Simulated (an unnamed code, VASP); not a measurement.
**InP: VASP beside the unnamed code**

The input POSCAR:

```
InP
1.0
   -0.0922424359      2.9501588280      2.9501588280
    2.9501588280     -0.0922424359      2.9501588280
    2.9501588280      2.9501588280     -0.0922424359
In P
1 1
Direct
   -0.0024041056     -0.0024041056     -0.0024041056
    0.2524041056      0.2524041056      0.2524041056
```

File INCAR.step1:

```
SYSTEM = InP
PREC = Accurate
ENCUT = 520
ISMEAR = 0
SIGMA = 0.01
LREAL = .False.
LASPH = .True.
NELM = 100
NBANDS = 16
GGA = PE
ALGO = Normal
EDIFF = 1E-4
LWAVE = .True.
LCHARG = .False.
```

The input INCAR.step2:

```
SYSTEM = InP
PREC = Accurate
ENCUT = 520
EDIFF = 1E-6
ISMEAR = 0
SIGMA = 0.01
LREAL = .False.
LASPH = .True.
NELM = 100
ALGO = Normal
ISIF = 2
LWAVE = .False.
LCHARG = .True.
METAGGA = R2SCAN
LMIXTAU = .True.
LELF = .True.
LVHAR = .True.
NBANDS = 16
ISTART = 1
```

KPOINTS

```
Automatic mesh
0
Gamma
  8 8 8
  0 0 0
```

Input for the unnamed code:

```yaml
crystal:
  lattice:
    - [-0.0922424359, 2.950158828, 2.950158828]
    - [2.950158828, -0.0922424359, 2.950158828]
    - [2.950158828, 2.950158828, -0.0922424359]
  atoms:
    - { symbol: In, position: [-0.0024041056, -0.0024041056, -0.0024041056] }
    - { symbol: P, position: [0.2524041056, 0.2524041056, 0.2524041056] }
kpoints:
  mp_grid: { grid: [8, 8, 8] }
  band_path:
    path:
      - [0.0, 0.0, 0.0]
      - [-0.5, -0.5, 0.0]
      - [-0.375, -0.375, 0.25]
      - [-0.375, 0.0, 0.375]
      - [0.0, 0.0, 0.5]
      - [-0.5, -0.25, 0.25]
      - [-0.018229, 0.005208, 0.010417]
    npoints: 1
hamiltonian:
  xc: r2scan
scf:
  occupations: { method: fixed }
  n_extra_bands: 4
output:
  forces: true
  stress: true
  eigenvalues: true
```

Change from the starting cell: epitaxial_111 strain +3.0%.

Alike in both runs: task single point; functional r2SCAN; k mesh 8 × 8 × 8; no spin polarisation.

|  | VASP | unnamed code |
| --- | --- | --- |
| version | VASP 6.6.1 | unnamed code |
| potentials or method | VASP PAW PBE potentials, release 64 (In_d, P) | plane waves, PAW |
| plane-wave cutoff (eV) | 520 | 500 |
| occupations | gaussian, width 0.01 eV | fixed |
| valence electrons in the cell | 18 | 18 |

The unnamed code gave:

```
gap on the k mesh at the Fermi level (eV)                     : 0.60
pressure (GPa)                                                : -2.6
traceless stress, the component that is largest in VASP (GPa) : 1.32
```

**Question.** What did VASP give for the same quantities?

**Answer.** gap on the k mesh at the Fermi level (eV): 0.60; pressure (GPa): -2.7; traceless stress, the component that is largest in VASP (GPa): 1.33.

VASP's potentials were made for PBE, not for r2SCAN.

How long it took:

- unnamed code: 4.8 s of wall time on 2 threads of an AMD EPYC 7R13 (Zen 3), started by `dft run input.yaml --threads 2 --pin off --max-ram 29491MiB --backend cpu --events-out ev --progress --plain --runs-dir out`.

Each run was timed once on a host shared with other jobs, which can slow it. A time includes anything else that the run computed. The unnamed code was a development build. These times show the scale of the cost.
